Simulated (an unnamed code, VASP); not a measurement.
**One calculation of Mo, two programs**

The input INCAR:

```
SYSTEM = Mo
PREC = Accurate ; ENCUT = 520
EDIFF = 1E-6 ; ISMEAR = 0
SIGMA = 0.15 ; LREAL = .FALSE.
LASPH = .TRUE. ; NELM = 80
ALGO = Normal ; ISIF = 2
LWAVE = .FALSE. ; LCHARG = .FALSE.
NBANDS = 13
```

KPOINTS

```
Automatic mesh
0
G
  22 22 22
  0 0 0
```

File POSCAR:

```
Mo
1.0
   -1.5828573515      1.5828573515      1.5828573515
    1.5828573515     -1.5828573515      1.5828573515
    1.5828573515      1.5828573515     -1.5828573515
Mo
1
Direct
    0.0000000000      0.0000000000      0.0000000000
```

Input for the unnamed code:

```yaml
crystal:
  lattice:
    - [-1.5828573515, 1.5828573515, 1.5828573515]
    - [1.5828573515, -1.5828573515, 1.5828573515]
    - [1.5828573515, 1.5828573515, -1.5828573515]
  atoms:
    - { symbol: Mo, position: [0.0, 0.0, 0.0] }
basis:
  ecutwfc: 420
kpoints:
  mp_grid: { grid: [22, 22, 22] }
hamiltonian:
  xc: lda
  pseudopotentials: { kind: paw, paw: { folder: soft_1 } }
scf:
  occupations: { method: gaussian, width: 0.15 }
output:
  forces: true
  stress: true
  eigenvalues: true
```

Alike in both runs: task single point; functional LDA; k mesh 22 × 22 × 22; occupations gaussian, width 0.15 eV; no spin polarisation.

```csv
,VASP,unnamed code
version,VASP 6.6.1,unnamed code
potentials or method,"VASP PAW LDA potentials, release 64 (Mo_sv), cutoff 520 eV","scalar-relativistic, plane waves, PAW"
valence electrons in the cell,14,14
```

|  | VASP | unnamed code | unnamed code less VASP |
| --- | --- | --- | --- |
| gap on the k mesh at the Fermi level (eV) | none | none | - |
| pressure (GPa) | -12.6 | -13.6 | -0.97 |

LDA's correlation is that of Perdew and Zunger in VASP and of Perdew and Wang (1992) in the unnamed code. A gap of «none» marks a metal or a gap that the smearing closes.

How long it took:

|  | unnamed code | VASP |
| --- | --- | --- |
| wall time | 5.2 s | not given |
| run on | 1 thread | 1 core |
| processor | Arm Neoverse N1 | Intel Xeon 6975P-C (Granite Rapids) |
| launch command | `dft run input.yaml --threads 1 --pin off --max-ram 2048MiB --backend cpu --events-out ev --progress --plain --runs-dir out` | `mpirun -np 1 vasp_std > vasp.out` |

Each run was timed once on a host shared with other jobs, which can slow it. A time includes anything else that the run computed. The unnamed code was a development build.
